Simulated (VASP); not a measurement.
Input of a VASP 6.6.1 run:

INCAR

```
  ALGO = Normal
  EDIFF = 1E-7
  ENCUT = 520
  GGA = PE
  ISIF = 2
  ISMEAR = 0
  LASPH = T
  LCHARG = F
  LREAL = F
  LWAVE = F
  NBANDS = 52
  NELM = 100
  PREC = Accurate
  SIGMA = 0.1
```

Contents of KPOINTS:

```
k-points
0
Gamma
  3 3 4
```

POSCAR

```
NbPtS3
1.0
    6.3725836082      0.0000000000      0.0000000000
   -3.1862918041      5.5188192925      0.0000000000
    0.0000000000      0.0000000000      5.4444275587
Nb Pt S
2 2 6
Direct
    0.3333333333      0.6666666667      0.7500000000
    0.6666666667      0.3333333333      0.2500000000
    0.0000000000      0.0000000000      0.5000000000
    0.0000000000      0.0000000000      0.0000000000
    0.1460000000      0.2919999999      0.2500000000
    0.8540000000      0.1460000000      0.7500000000
    0.8540000000      0.7080000001      0.7500000000
    0.1460000000      0.8540000000      0.2500000000
    0.7080000001      0.8540000000      0.2500000000
    0.2919999999      0.1460000000      0.7500000000
```

Potentials or basis: VASP PAW PBE potentials, release 64 (Nb_sv, Pt, S).

The run is started by

```bash
$ cat potpaw_PBE.64/Nb_sv/POTCAR potpaw_PBE.64/Pt/POTCAR potpaw_PBE.64/S/POTCAR > POTCAR
$ mpirun -np 1 vasp_std > vasp.out
```

Question: What does it give for the pressure?

Answer: 38.7 GPa.

Question: What does it give for the largest force?

Answer: 10.316 eV/Å.

Question: What does it give for the band gap on the k mesh?

Answer: Zero (bands 41 and 42 overlap by 0.59 eV).

Stress tensor (GPa, compression positive):
```
28.53  0.00  0.00
 0.00 28.53  0.00
 0.00  0.00 58.94
```

Caveat: the k points lie up to 0.38 Å⁻¹ apart, too coarse for converged energies and pressures of a metal; spin-orbit coupling is left out, which moves the levels of the heavy elements; forces of over 1 eV/Å act on the atoms, so gaps and moduli don't describe the material at rest.

A run of the PBE single point behind this (10 atoms in its input) took 3 min on one MPI rank of Intel Xeon Platinum 8259CL (Skylake/Cascade Lake). The host was shared with other jobs.
